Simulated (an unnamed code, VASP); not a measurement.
KCd2: VASP beside the unnamed code

Contents of INCAR:

```
SYSTEM = KCd2
PREC = Accurate ; ENCUT = 600
EDIFF = 1E-6 ; ISMEAR = 0
SIGMA = 0.1 ; LREAL = .False.
LASPH = .True. ; NELM = 100
ALGO = Fast ; ISIF = 3
LWAVE = .False. ; LCHARG = .False.
GGA = PE ; IBRION = 2
NSW = 90 ; EDIFFG = -0.04
```

File KPOINTS:

```
regular mesh
0
Gamma
  6 6 6
  0 0 0
```

The input POSCAR:

```
KCd2
1.0
   -2.0240717405      2.0240717405      4.9653009885
    2.0240717405     -2.0240717405      4.9653009885
    2.0240717405      2.0240717405     -4.9653009885
K Cd
1 2
Direct
    0.0000000000      0.0000000000      0.0000000000
    0.6650000000      0.6650000000      0.0000000000
    0.3350000000      0.3350000000      0.0000000000
```

Input for the unnamed code:

```yaml
crystal:
  lattice:
    - [-2.0240717405, 2.0240717405, 4.9653009885]
    - [2.0240717405, -2.0240717405, 4.9653009885]
    - [2.0240717405, 2.0240717405, -4.9653009885]
  atoms:
    - { symbol: K, position: [0.0, 0.0, 0.0] }
    - { symbol: Cd, position: [0.665, 0.665, 0.0] }
    - { symbol: Cd, position: [0.335, 0.335, 0.0] }
basis:
  ecutwfc: 420
kpoints:
  mp_grid: { grid: [6, 6, 6] }
hamiltonian:
  xc: pbe
scf:
  occupations: { method: gaussian, width: 0.1 }
  lower_state_search: "off"
output:
  forces: true
  stress: true
  eigenvalues: true
relax:
  adjacent_minimum: "off"
  f_tol: 0.04
  max_steps: 70
  cell: { stress_tol: 0.4 }
```

Alike in both runs: task relaxation of cell and atoms; functional PBE; k mesh 6 × 6 × 6; occupations gaussian, width 0.1 eV; no spin polarisation.

```csv
,VASP,unnamed code
version,VASP 6.6.1,unnamed code
potentials or method,"VASP PAW PBE potentials, release 64 (K_sv, Cd), cutoff 600 eV","scalar-relativistic, plane waves, PAW"
valence electrons in the cell,33,49
```

```tsv
	VASP	unnamed code	unnamed code less VASP
gap on the k mesh at the Fermi level, each at its own relaxed structure (eV)	none	none	-
relaxed volume (Å³/atom)	33.69	33.50	-0.186
relaxed length of the cell vector where the two differ most in proportion (Å)	6.830	6.832	+0.0021
```

A gap of «none» marks a metal or a gap that the smearing closes. VASP's potentials hold 33 valence electrons a cell and the unnamed code's 49, so a difference there can come from the potentials and not from the codes.

The k mesh is coarse, so the values compare programs but aren't converged. Noted on VASP's run: the volume moved by over 15 %.

Run times:

- unnamed code: 48 s of wall time on 1 thread of an Arm Neoverse V2, started by `dft run input.yaml --threads 1 --pin off --max-ram 2560MiB --backend cpu --events-out ev --progress --plain --runs-dir out`.

Each run was timed once on a shared host, so it is rough. The unnamed code's time covers its whole relaxation, of 10 steps. The unnamed code was a development build. These times show the scale of the cost.
